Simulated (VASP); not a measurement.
**C: relaxation of cell and atoms with PBE**

The system is C.

```
C
1.0
     0.00000    2.13604    4.30304
     1.23325    0.00000    4.30304
     1.23325    2.13604    0.00000
C
2
Direct
  0.16667 0.83333 0.16667
  0.83333 0.16667 0.83333
```

The cell was generated, and may not be a known phase.

| Property | Result |
| --- | --- |
| Program | VASP 6.6.1 |
| Task | relaxation of cell and atoms |
| Functional | PBE |
| Potentials or basis | VASP PAW PBE potentials, release 64 (C) |
| Cutoff | 600 eV |
| k mesh | 14 × 14 × 14 |
| Occupations | gaussian, width 0.02 eV |
| Spin | no spin polarisation |
| Dipole correction | no |
| Further INCAR settings | ALGO = Normal; EDIFF = 1e-07; IBRION = 2; EDIFFG = -0.01; NSW = 100; ISIF = 3 |

| Quantity | Value |
| --- | --- |
| Relaxed volume | 10.58 Å³/atom |
| Relaxed cell | a = 4.548 Å, b = 4.200 Å, c = 2.466 Å, α = 81.56°, β = 66.00°, γ = 32.44° |
| Space group after relaxing (to 0.1 Å) | Fmmm (No. 69) |
| Energy gained by relaxing | 0.7 meV/atom |
| Ionic steps | 14 |
| Pressure after relaxing | 0.0 GPa |
| Largest force after relaxing | 0.009 eV/Å |

Forces on the atoms (eV/Å):
```
C    0.000 -0.009  0.000
C    0.000  0.009  0.000
```

Step by step:
```
step  energy change (eV)  largest force (eV/Å)  pressure (GPa)  volume (Å³)
   1              0.0000                0.0001            0.02        22.67
   2              0.0000                0.0002           -0.27        22.67
   3              0.0000                0.0001           -0.18        22.67
   4              0.0000                0.0000           -0.16        22.66
   5             -0.0001                0.0003           -0.16        22.62
   6             -0.0002                0.0011           -0.13        22.55
   7             -0.0004                0.0025           -0.06        22.39
   8             -0.0007                0.0054            0.07        22.09
   9             -0.0012                0.0115            0.36        21.49
  10             -0.0004                0.0256            1.05        20.28
  11             -0.0012                0.0139            0.48        21.26
  12             -0.0012                0.0104            0.44        21.25
  13             -0.0013                0.0038            0.29        21.22
  14             -0.0013                0.0093            0.03        21.15
```

Final structure:
```xyz
2
Lattice="0.0000 2.1361 4.0151 1.2332 0.0000 4.0151 1.2332 2.1361 0.0000" Properties=species:S:1:pos:R:3 pbc="T T T"
C     1.2332    0.7122    4.0151
C     1.2332    3.5600    4.0151
```

Run time: 13 min on 1 thread of Intel(R) Xeon(R) Platinum 8488C (Sapphire Rapids), on a shared host, peak memory 0.22 GiB.

Caveat: this functional lacks dispersion, which binds layers or chains, so the pressure and a relaxed spacing across them are unreliable.
